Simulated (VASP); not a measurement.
PdPtSe2, 4 atoms in the cell. Symmetry: P-6m2, No. 187, hexagonal system. The conventional cell has a = 3.562 Å, b = 3.562 Å, c = 7.892 Å, α = 90.00°, β = 90.00°, γ = 120.00°. Within 3.2 Å of Pd (site symmetry -6m2) lie 2 Se at 2.40 Å. Pt (site symmetry -6m2) has 6 Se at 2.57 Å within 3.4 Å. Se (site symmetry 3m) has 1 Pd at 2.40 Å and 3 Pt at 2.57 Å and 1 Se at 3.09 Å within 3.2 Å. The cell was generated, and may not be a known phase.

- Program: VASP 6.6.1
- Task: single point
- Functional: PBE
- Potentials or basis: VASP PAW PBE potentials, release 64 (Pd, Pt, Se)
- Cutoff: 500 eV
- k mesh: 5 × 5 × 2
- Occupations: gaussian, width 0.15 eV
- Spin: no spin polarisation
- Dipole correction: no
- Further INCAR settings: ALGO = Normal; EDIFF = 1e-06; NBANDS = 24

Potentials or basis: VASP PAW PBE potentials, release 64 (Pd, Pt, Se).

Command:

```sh
$ cat potpaw_PBE.64/Pd/POTCAR potpaw_PBE.64/Pt/POTCAR potpaw_PBE.64/Se/POTCAR > POTCAR
$ mpirun -np 1 vasp_std > vasp.out
```

Hardware: 1 thread of Intel Xeon 8259CL, on a shared host.

**Question.** How long does it take, and how much memory?

**Answer.** It took 52 s on 1 thread of Intel Xeon 8259CL, with other jobs on the host, peak memory 0.22 GiB. Counts: scf iterations 14, k points 10.
